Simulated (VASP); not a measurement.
# NiC (P1) in VASP: further runs

The runs below take NiC through single point, with PBE.

Everything below comes from runs of VASP 6.6.1. Logs are shortened: lines on timing, memory, paths and dates and some standing lists are left out, and cuts for length are marked.

**1. The cell of the first run**

The typed cell holds 8 atoms: a = 4.711 Å, b = 4.711 Å, c = 2.356 Å, α = 90.00°, β = 90.00°, γ = 90.00°.

**2. Single point, PBE, collinear spin, antiferromagnetic start**

File INCAR:

```
SYSTEM = NiC
PREC = Accurate
ENCUT = 600
EDIFF = 1E-6
ISMEAR = -1
SIGMA = 0.1
LREAL = .False.
LASPH = .True.
NELM = 200
ALGO = Normal
ISIF = 2
LWAVE = .False.
LCHARG = .False.
ISPIN = 2
MAGMOM = 2 -2 -2 2 0 0 0 0
LORBIT = 11
LMAXMIX = 4
GGA = PE
NBANDS = 42
GGA_COMPAT = .False.
```

File KPOINTS:

```
regular mesh
0
Gamma
  1 1 1
  0 0 0
```

File POSCAR:

```
NiC
1.0
    4.7111781970      0.0000000000      0.0000000000
    0.0000000000      4.7111781970      0.0000000000
    0.0000000000      0.0000000000      2.3555890980
Ni C
4 4
Direct
   -0.0020340200     -0.0108773800      0.0305478100
   -0.0030036500      0.5023883300      0.0087354400
    0.4983649500     -0.0040675700      0.0291195200
    0.5085947800      0.5105382200      0.0048280900
    0.2585915400      0.2502089400      0.5297097900
    0.2485923300      0.7551176800      0.5140530900
    0.7458148500      0.2527378600      0.5195724600
    0.7503341100      0.7435617700      0.5236690800
```

Potentials or basis: VASP PAW PBE potentials, release 64 (Ni, C).

Started as:

```bash
$ cat potpaw_PBE.64/Ni/POTCAR potpaw_PBE.64/C/POTCAR > POTCAR
$ mpirun -np 1 vasp_gam > vasp.out
```

OUTCAR:

```text
SYSTEM = NiC
   PREC = Accurate
   ENCUT = 600
   EDIFF = 1E-6
   ISMEAR = -1
   LREAL = .False.
   LASPH = .True.
   NELM = 200
   ISIF = 2
   ISPIN = 2
   LORBIT = 11
   GGA = PE

 ion  position               nearest neighbor table
   1  0.998  0.989  0.031-   6 1.98   8 2.01   6 2.02   8 2.03   7 2.07   7 2.10   5 2.10   5 2.10
                             2 2.29   3 2.35   3 2.36   2 2.42
   2  0.997  0.502  0.009-   8 1.99   7 2.03   8 2.03   6 2.04   5 2.05   7 2.06   6 2.06   5 2.11
                             1 2.29   4 2.30   4 2.41   1 2.42
   3  0.498  0.996  0.029-   6 1.99   5 2.02   5 2.03   6 2.04   7 2.04   8 2.04   8 2.06   7 2.06
                             4 2.29   1 2.35   1 2.36   4 2.43
   4  0.509  0.511  0.005-   8 1.95   8 2.00   7 2.01   5 2.04   6 2.04   7 2.05   6 2.07   5 2.10
                             3 2.29   2 2.30   2 2.41   3 2.43
   5  0.259  0.250  0.530-   3 2.02   3 2.03   4 2.04   2 2.05   1 2.10   1 2.10   4 2.10   2 2.11

   6  0.249  0.755  0.514-   1 1.98   3 1.99   1 2.02   3 2.04   4 2.04   2 2.04   2 2.06   4 2.07

   7  0.746  0.253  0.520-   4 2.01   2 2.03   3 2.04   4 2.05   2 2.06   3 2.06   1 2.07   1 2.10

   8  0.750  0.744  0.524-   4 1.95   2 1.99   4 2.00   1 2.01   2 2.03   1 2.03   3 2.04   3 2.06

  LATTYP: Found a simple tetragonal cell.
 ALAT       =     4.7111781970
 C/A-ratio  =     0.4999999999

  Lattice vectors:

 A1 = (   4.7111781970,   0.0000000000,   0.0000000000)
 A2 = (   0.0000000000,   4.7111781970,   0.0000000000)
 A3 = (   0.0000000000,   0.0000000000,   2.3555890980)

Analysis of symmetry for initial positions (statically):
=====================================================================
 Subroutine PRICEL returns:
 Original cell was already a primitive cell.

 Routine SETGRP: Setting up the symmetry group for a
 simple tetragonal supercell.

 Subroutine GETGRP returns: Found  1 space group operations
 (whereof  1 operations were pure point group operations)
 out of a pool of 16 trial point group operations.

The static configuration has the point symmetry C_1 .

Analysis of symmetry for dynamics (positions and initial velocities):
=====================================================================
 Subroutine PRICEL returns:
 Original cell was already a primitive cell.

 Routine SETGRP: Setting up the symmetry group for a
 simple tetragonal supercell.

 Subroutine GETGRP returns: Found  1 space group operations
 (whereof  1 operations were pure point group operations)
 out of a pool of 16 trial point group operations.

The dynamic configuration has the point symmetry C_1 .

Analysis of structural, dynamic, and magnetic symmetry:
=====================================================================
 Subroutine PRICEL returns:
 Original cell was already a primitive cell.

 Routine SETGRP: Setting up the symmetry group for a
 simple tetragonal supercell.

 Subroutine GETGRP returns: Found  1 space group operations
 (whereof  1 operations were pure point group operations)
 out of a pool of 16 trial point group operations.

The overall configuration has the point symmetry C_1 .

 Subroutine INISYM returns: Found  1 space group operations
 (whereof  1 operations are pure point group operations),
 and found     1 'primitive' translations

----------------------------------------------------------------------------------------

                                     Primitive cell

  volume of cell :      52.2828

  direct lattice vectors                    reciprocal lattice vectors
     4.711178197  0.000000000  0.000000000     0.212261128  0.000000000  0.000000000
     0.000000000  4.711178197  0.000000000     0.000000000  0.212261128  0.000000000
     0.000000000  0.000000000  2.355589098     0.000000000  0.000000000  0.424522257

  length of vectors
     4.711178197  4.711178197  2.355589098     0.212261128  0.212261128  0.424522257

  position of ions in fractional coordinates (direct lattice)
     0.997965980  0.989122620  0.030547810
     0.996996350  0.502388330  0.008735440
     0.498364950  0.995932430  0.029119520
     0.508594780  0.510538220  0.004828090
     0.258591540  0.250208940  0.529709790
     0.248592330  0.755117680  0.514053090
     0.745814850  0.252737860  0.519572460
     0.750334110  0.743561770  0.523669080

  ion indices of the primitive-cell ions
   primitive index   ion index
                 1           1
                 2           2
                 3           3
                 4           4
                 5           5
                 6           6
                 7           7
                 8           8

----------------------------------------------------------------------------------------

 KPOINTS: regular mesh

Automatic generation of k-mesh.
 Grid dimensions read from file:
 generate k-points for:    1    1    1

 Generating k-lattice:

  Cartesian coordinates                     Fractional coordinates (reciprocal lattice)
     0.212261128  0.000000000  0.000000000     1.000000000  0.000000000  0.000000000
     0.000000000  0.212261128  0.000000000     0.000000000  1.000000000  0.000000000
     0.000000000  0.000000000  0.424522257     0.000000000  0.000000000  1.000000000

  Length of vectors
     0.212261128  0.212261128  0.424522257

  Shift w.r.t. Gamma in fractional coordinates (k-lattice)
     0.000000000  0.000000000  0.000000000

 Subroutine IBZKPT returns following result:
 ===========================================

 Found      1 irreducible k-points:

 Following reciprocal coordinates:
            Coordinates               Weight
  0.000000  0.000000  0.000000      1.000000
   k-points           NKPTS =      1   k-points in BZ     NKDIM =      1   number of bands    NBANDS=     42
   number of dos      NEDOS =    301   number of ions     NIONS =      8
   total plane-waves  NPLWV =  32000
   dimension x,y,z NGX =    40 NGY =   40 NGZ =   20
   dimension x,y,z NGXF=    80 NGYF=   80 NGZF=   40
   ions per type =               4   4
   NGX,Y,Z   is equivalent  to a cutoff of  14.12, 14.12, 14.12 a.u.
   NGXF,Y,Z  is equivalent  to a cutoff of  28.23, 28.23, 28.23 a.u.
 SYSTEM =  NiC
   PREC   = accura    normal or accurate (medium, high low for compatibility)
   ISTART =      0    job   : 0-new  1-cont  2-samecut
   ICHARG =      2    charge: 1-file 2-atom 10-const
   ISPIN  =      2    spin polarized calculation?
   LNONCOLLINEAR =      F non collinear calculations
   LSORBIT =      F    spin-orbit coupling
   LASPH  =      T    aspherical Exc in radial PAW
   ENCUT  =  600.0 eV  44.10 Ry    6.64 a.u.   9.41  9.41  4.70*2*pi/ulx,y,z
   NELM   =    200;   NELMIN=  2; NELMDL= -5     # of ELM steps
   EDIFF  = 0.1E-05   stopping-criterion for ELM
   LREAL  =      F    real-space projection
   EDIFFG = 0.1E-04   stopping-criterion for IOM
   NSW    =      0    number of steps for IOM
   IBRION =     -1    ionic relax: 0-MD 1-quasi-New 2-CG
   NFREE  =      0    steps in history (QN), initial steepest desc. (CG)
   ISIF   =      2    stress and relaxation
   ISYM   =      2    0-nonsym 1-usesym 2-fastsym
   POTIM  = 0.5000    time-step for ionic-motion
   TEBEG  =    0.0;   TEEND  =   0.0 temperature during run
   PSTRESS=    0.0 pullay stress
   NELECT =      56.0000    total number of electrons
   NUPDOWN=      -1.0000    fix difference up-down
   EMIN   =  10.00;   EMAX   =-10.00  energy-range for DOS
   EFERMI =   0.00;   METHOD = LEGACY
   ISMEAR =    -1;   SIGMA  =   0.10  broadening in eV -4-tet -1-fermi 0-gaus
   EFERMI_NEDOS =   21; number of points for ismear=-14 and -15
   IALGO  =     38    algorithm
   IMIX   =      4    mixing-type and parameters
     AMIX     =   0.40;   BMIX     =  1.00
     AMIX_MAG =   1.60;   BMIX_MAG =  1.00
  volume/ion in A,a.u.               =       6.54        44.10
  Fermi-wavevector in a.u.,A,eV,Ry     =   1.675012  3.165314 38.173401  2.805666
  Thomas-Fermi vector in A             =   2.759706
   LORBIT       =     11    0 simple, 1 ext, 2 COOP (PROOUT), +10 PAW based schemes
   GGA     = PE    functional components
   LHFCALC =     F    Hartree Fock is set to
   AEXX    =    0.0000 exact exchange contribution
   IVDW    =     0    specifies the selected vdW correction
   LEPSILON=     F    determine dielectric tensor
   LRPA    =     F    only Hartree local field effects (RPA)
 spin polarized calculation
  energy-cutoff  :      600.00
  volume of cell :       52.28
 maximum number of plane-waves:       863
 NGX is ok and might be reduce to    40
   NGX = 19   NGY = 19   NGZ =  9

 number of electron      55.9999993 magnetization      -0.0114355

 number of electron      55.9999993 magnetization       0.0062345

 Free energy of the ion-electron system (eV)
  ---------------------------------------------------
  ext. energy  EPLUGINS =         0.00000000
  ---------------------------------------------------
  free energy    TOTEN  =       -46.20428305 eV

  energy without entropy =      -45.83603548  energy(sigma->0) =      -46.02015926

 E-fermi :  14.6059     XC(G=0): -14.8492

 val. band max:       14.5027033490   @ k =   0.0000   0.0000   0.0000
 cond. band min:      14.6973097040   @ k =   0.0000   0.0000   0.0000
 fundamental gap:      0.1946063549
 Fermi energy:        14.6058575501

 spin component 1

 k-point     1 :       0.0000    0.0000    0.0000
  band No.  band energies     occupation
      1      -4.2329      1.00000
      2       0.0719      1.00000
      3       0.1175      1.00000
      4       1.6829      1.00000
      5       3.1926      1.00000
      6       3.2099      1.00000
[... 32 lines left out ...]
     39      28.9631      0.00000
     40      28.9744      0.00000
 Fermi energy:        14.6058575501

 spin component 2

 k-point     1 :       0.0000    0.0000    0.0000
  band No.  band energies     occupation
      1      -4.2322      1.00000
      2       0.0728      1.00000
      3       0.1187      1.00000
      4       1.6843      1.00000
      5       3.1925      1.00000
      6       3.2096      1.00000
[... 32 lines left out ...]
     39      28.9630      0.00000
     40      28.9744      0.00000
 [bands above 40 left out]

------------------------ aborting loop because EDIFF is reached ----------------------------------------

  FORCE on cell =-STRESS in cart. coord.  units (eV):
  Direction    XX          YY          ZZ          XY          YZ          ZX
  --------------------------------------------------------------------------------------
  -------------------------------------------------------------------------------------
  Total       39.2322329     38.9886297      4.4420355     -0.1114824      0.7983476     -0.1624434
  in kB     1202.2506228   1194.7855324    136.1237824     -3.4163191     24.4649328     -4.9779901
  external PRESSURE =     844.3866459 kB  Pullay stress =       0.0000000 kB

 VOLUME and BASIS-vectors are now :
 -----------------------------------------------------------------------------
  energy-cutoff  :      600.00
  volume of cell :       52.28
      direct lattice vectors                 reciprocal lattice vectors
     4.711178197  0.000000000  0.000000000     0.212261128  0.000000000  0.000000000
     0.000000000  4.711178197  0.000000000     0.000000000  0.212261128  0.000000000
     0.000000000  0.000000000  2.355589098     0.000000000  0.000000000  0.424522257

 POSITION                                       TOTAL-FORCE (eV/Angst)
 -----------------------------------------------------------------------------------
      4.70160      4.65993      0.07196        -0.980229     -3.492167      1.154990
      4.69703      2.36684      0.02058        -1.964021      2.052511     -0.512352
      2.34789      4.69202      0.06859         0.299147     -1.893195      0.811098
      2.39608      2.40524      0.01137         2.624728      3.285950     -1.048675
      1.21827      1.17878      1.24778        -0.203405     -0.121550     -0.090215
      1.17116      3.55749      1.21090        -0.089394      0.261965     -0.078790
      3.51367      1.19069      1.22390         0.134353     -0.196402     -0.333645
      3.53496      3.50305      1.23355         0.178822      0.102889      0.097589
 -----------------------------------------------------------------------------------
    total drift:                               -0.000340      0.000053     -0.000204

  FREE ENERGIE OF THE ION-ELECTRON SYSTEM (eV)
  ---------------------------------------------------
  free  energy   TOTEN  =       -46.2042830487 eV

  energy  without entropy=      -45.8360354777  energy(sigma->0) =      -46.02015926

 total charge

# of ion       s       p       d       tot
------------------------------------------
    1        0.688   0.764   8.791  10.243
    2        0.691   0.776   8.795  10.263
    3        0.697   0.786   8.810  10.293
    4        0.706   0.802   8.803  10.311
    5        0.819   1.472   0.000   2.291
    6        0.826   1.481   0.000   2.307
    7        0.822   1.474   0.000   2.296
    8        0.831   1.480   0.000   2.311
--------------------------------------------------
tot          6.080   9.036  35.199  50.315

 magnetization (x)

# of ion       s       p       d       tot
------------------------------------------
    1        0.000   0.000   0.001   0.001
    2        0.000   0.000   0.001   0.001
    3        0.000   0.000   0.001   0.001
    4        0.000   0.000   0.001   0.001
    5        0.000   0.000   0.000   0.000
    6        0.000   0.000   0.000   0.000
    7        0.000   0.001   0.000   0.001
    8        0.000   0.000   0.000   0.000
--------------------------------------------------
tot          0.000   0.002   0.004   0.006
```

Wall time 38 s (1 thread of AMD EPYC 7R43 (Zen 3), shared host); peak memory 0.15 GiB.

Results:

| Property | Result |
| --- | --- |
| Free energy | -46.2043 eV |
| Pressure | 84.4 GPa |
| Largest force | 4.334 eV/Å |
| Net moment | 0.01 μB per cell |
| Valence electrons inside the program's atomic spheres | Ni 10.24, 10.26, 10.29, 10.31; C 2.29, 2.31, 2.30 (each value once) |

Forces on the atoms (eV/Å):
```
Ni  -0.980 -3.492  1.155
Ni  -1.964  2.053 -0.512
Ni   0.299 -1.893  0.811
Ni   2.625  3.286 -1.049
C   -0.203 -0.122 -0.090
C   -0.089  0.262 -0.079
C    0.134 -0.196 -0.334
C    0.179  0.103  0.098
```

Stress tensor (GPa, compression positive):
```
120.23  -0.34  -0.50
 -0.34 119.48   2.45
 -0.50   2.45  13.61
```

Caveat: the k points lie up to 2.67 Å⁻¹ apart, too coarse for converged energies, forces and pressures; the moments typed at the start vanished in this run; forces of over 1 eV/Å act on the atoms, so gaps and moduli don't describe the material at rest.

**3. Single point, PBE, collinear spin, antiferromagnetic start**

File INCAR:

```
ALGO = Normal
EDIFF = 1E-6
ENCUT = 600
GGA = PE
GGA_COMPAT = F
ISIF = 2
ISMEAR = -1
ISPIN = 2
LASPH = T
LCHARG = F
LMAXMIX = 4
LORBIT = 11
LREAL = F
LWAVE = F
MAGMOM = 1 -1 -1 1 0 0 0 0
NBANDS = 42
NELM = 200
PREC = Accurate
SIGMA = 0.1
```

File KPOINTS:

```
k-points
0
Gamma
  1 1 1
```

POSCAR is that of step 2.

Potentials or basis: VASP PAW PBE potentials, release 64 (Ni, C).

Started as:

```bash
$ cat potpaw_PBE.64/Ni/POTCAR potpaw_PBE.64/C/POTCAR > POTCAR
$ mpirun -np 1 vasp_gam > vasp.out
```

Run time: 34 s. Hardware: 1 thread of AMD EPYC 7R43 (Zen 3), shared host; peak memory 0.15 GiB.

The run converged. Its results:

* Free energy: -46.2043 eV
* Pressure: 84.5 GPa
* Largest force: 4.334 eV/Å
* Net moment: 0.01 μB per cell
* Valence electrons inside the program's atomic spheres: Ni 10.24, 10.26, 10.29, 10.31; C 2.29, 2.31, 2.30 (each value once)

Forces on the atoms (eV/Å):
```
Ni  -0.980 -3.492  1.155
Ni  -1.964  2.052 -0.512
Ni   0.299 -1.893  0.811
Ni   2.625  3.286 -1.049
C   -0.203 -0.122 -0.090
C   -0.089  0.262 -0.079
C    0.134 -0.196 -0.334
C    0.179  0.103  0.098
```

Stress tensor (GPa, compression positive):
```
120.33  -0.34  -0.50
 -0.34 119.59   2.45
 -0.50   2.45  13.72
```

Levels at points of the mesh, in eV from the Fermi level:
Spin up:
| k point | band 24 | band 25 | band 26 | band 27 | band 28 | band 29 | band 30 | band 31 | band 32 | band 33 |
| --- | --- | --- | --- | --- | --- | --- | --- | --- | --- | --- |
| (0.00, 0.00, 0.00) | -0.94 | -0.66 | -0.48 | -0.22 | -0.11 | 0.09 | 0.24 | 0.71 | 2.34 | 4.48 |
Spin down:
```csv
k point,band 24,band 25,band 26,band 27,band 28,band 29,band 30,band 31,band 32,band 33
"(0.00, 0.00, 0.00)",-0.94,-0.66,-0.48,-0.22,-0.10,0.09,0.24,0.71,2.36,4.49
```

Caveat: the k points lie up to 2.67 Å⁻¹ apart, too coarse for converged energies, forces and pressures; the moments typed at the start vanished in this run; forces of over 1 eV/Å act on the atoms, so gaps and moduli don't describe the material at rest.

**4. Single point, PBE, collinear spin, antiferromagnetic start**

File INCAR:

```
PREC = Accurate
ENCUT = 600
EDIFF = 1E-6
ISMEAR = -1
SIGMA = 0.1
LREAL = False
LASPH = True
NELM = 200
ALGO = Normal
ISIF = 2
LWAVE = False
LCHARG = False
ISPIN = 2
MAGMOM = 2 -2 -2 2 0 0 0 0
LORBIT = 11
LMAXMIX = 4
GGA = PE
NBANDS = 42
GGA_COMPAT = False
```

File KPOINTS:

```
regular mesh
0
Gamma
  1 1 1
```

POSCAR is that of step 3.

Started as:

```bash
$ cat potpaw_PBE.64/Ni/POTCAR potpaw_PBE.64/C/POTCAR > POTCAR
$ mpirun -np 1 vasp_gam > vasp.out
```

Run time: 35 s. Hardware: 1 thread of AMD EPYC 7R43 (Zen 3), shared host; peak memory 0.16 GiB.

It converged, with:

```
Free energy                                           : -46.2043 eV
Pressure                                              : 84.4 GPa
Largest force                                         : 4.334 eV/Å
Net moment                                            : 0.01 μB per cell
Valence electrons inside the program's atomic spheres : Ni 10.24, 10.26, 10.29, 10.31; C 2.29, 2.31, 2.30 (each value once)
```

Forces in eV/Å, atoms in the order of the input:
```
Ni  -0.980 -3.492  1.155
Ni  -1.964  2.053 -0.512
Ni   0.299 -1.893  0.811
Ni   2.625  3.286 -1.049
C   -0.203 -0.122 -0.090
C   -0.089  0.262 -0.079
C    0.134 -0.196 -0.334
C    0.179  0.103  0.098
```

Stress tensor (GPa, compression positive):
```
120.23  -0.34  -0.50
 -0.34 119.48   2.45
 -0.50   2.45  13.61
```

Levels at points of the mesh, in eV from the Fermi level:
Spin up:
```tsv
k point	band 24	band 25	band 26	band 27	band 28	band 29	band 30	band 31	band 32	band 33
(0.00, 0.00, 0.00)	-0.94	-0.66	-0.48	-0.22	-0.11	0.09	0.24	0.71	2.34	4.48
```
Spin down:
```tsv
k point	band 24	band 25	band 26	band 27	band 28	band 29	band 30	band 31	band 32	band 33
(0.00, 0.00, 0.00)	-0.94	-0.66	-0.48	-0.22	-0.10	0.09	0.24	0.71	2.35	4.49
```

Caveat: the k points lie up to 2.67 Å⁻¹ apart, too coarse for converged energies, forces and pressures; the moments typed at the start vanished in this run; forces of over 1 eV/Å act on the atoms, so gaps and moduli don't describe the material at rest.
